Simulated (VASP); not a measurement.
A run of VASP 6.6.1 is set up as follows.

The input INCAR:

```
ALGO     = Normal         # electronic algorithm
EDIFF    = 1E-6           # SCF threshold, eV
ENCUT    = 820            # plane-wave cutoff, eV
GGA      = PE             # functional
GGA_COMPAT= False        
ISIF     = 2              # what is computed and relaxed
ISMEAR   = 0              # smearing method
ISYM     = 0            
LASPH    = True           # aspherical terms in the spheres
LCHARG   = True           # write CHGCAR
LELF     = True           # ELF
LREAL    = False          # projectors in reciprocal space
LVHAR    = True         
LWAVE    = False          # write WAVECAR
NBANDS   = 35             # bands
NELM     = 120            # most SCF steps
PREC     = Accurate       # precision mode
SIGMA    = 0.1            # smearing width, eV
```

File KPOINTS:

```
k-points
0
Gamma
  1 6 3
```

POSCAR

```
CuNiAu
1.0
    2.7458229106      0.0000000000      0.0000000000
   -1.3729114553      2.3779523948      0.0000000000
    0.0000000000      0.0000000000      6.3409791168
Cu Ni Au
1 1 1
Direct
    0.0000000000      0.0000000000      0.3509230000
    0.6666666667      0.3333333333      0.6512210000
    0.3333333333      0.6666666667      0.9978560000
```

Potentials or basis: VASP PAW PBE potentials, release 64 (Cu_sv_GW, Ni_sv_GW, Au_sv_GW).

Launch:

```sh
$ cat potpaw_PBE.64/Cu_sv_GW/POTCAR potpaw_PBE.64/Ni_sv_GW/POTCAR potpaw_PBE.64/Au_sv_GW/POTCAR > POTCAR
$ mpirun -np 1 vasp_std > vasp.out
```

(1) Predict the pressure.

(2) Estimate the band gap on the k mesh.

(3) Predict the largest force.

Results:

(1) -6.8 GPa.

(2) zero (bands 28 and 29 overlap by 1.73 eV).

(3) 0.440 eV/Å.

Caveat: the k points lie up to 2.29 Å⁻¹ apart, too coarse for converged energies and pressures of a metal; spin-orbit coupling is left out, which moves the levels of the heavy elements.

The PBE single point behind this (3 atoms in its input) needed 63 s on one MPI rank of AMD EPYC 7R13 (Zen 3). The host was shared with other jobs, which can slow a run.
